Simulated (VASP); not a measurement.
Y2GeRh3:

```xyz
6
Lattice="2.7886 1.6100 3.9395 -2.7886 1.6100 3.9395 0.0000 -3.2200 3.9395" Properties=species:S:1:pos:R:3 pbc="T T T"
Y     0.0000    0.0000    7.4379
Y     0.0000    0.0000    4.3806
Ge    0.0000    0.0000    0.0000
Rh    0.0000   -1.6100    1.9697
Rh   -1.3943    0.8050    1.9697
Rh    1.3943    0.8050    1.9697
```

* Program: VASP 6.6.1
* Task: relaxation of cell and atoms
* Functional: LDA
* Potentials or basis: VASP PAW LDA potentials, release 64 (Y_sv, Ge_d, Rh_pv)
* Cutoff: 500 eV
* k mesh: 7 × 7 × 7
* Occupations: fermi-dirac, width 0.05 eV
* Spin: no spin polarisation

At the start: pressure -7.2 GPa; volume 17.69 Å³/atom.

Task: Where does the relaxation end?

Result: Over 11 steps the energy falls by 19.6 meV/atom and the volume is 16.85 Å³/atom (-4.7 %); space group R-3m (No. 166, to 0.1 Å) before and after.

Step by step:
```csv
step,energy change (eV),largest force (eV/Å),pressure (GPa),volume (Å³)
1,0.0000,0.0457,-7.15,106.12
2,0.1546,0.4141,13.58,94.45
3,-0.1144,0.1219,-0.15,101.30
4,-0.1145,0.1254,0.00,101.20
5,-0.1165,0.0834,0.02,101.15
6,-0.1172,0.0519,0.02,101.10
7,-0.1173,0.0406,0.02,101.09
8,-0.1175,0.0077,-0.04,101.11
9,-0.1175,0.0010,-0.06,101.12
10,-0.1174,0.0005,0.10,101.02
11,-0.1175,0.0007,0.00,101.09
```

Final structure:
```
Y Ge Rh
1.0
     2.73721    1.58033    3.89493
    -2.73721    1.58033    3.89493
     0.00000   -3.16066    3.89493
Y Ge Rh
2 1 3
Direct
  0.62820 0.62820 0.62820
  0.37180 0.37180 0.37180
  0.00000 0.00000 0.00000
  0.00000 0.00000 0.50000
  0.00000 0.50000 0.00000
  0.50000 0.00000 0.00000
```

The LDA cell relaxation behind this (6 atoms in its input) took 55 min of wall time on one MPI rank of virtual AMD Turin. Command: `mpirun -np 1 vasp_std > vasp.out`. The host was shared, so the time is rough.
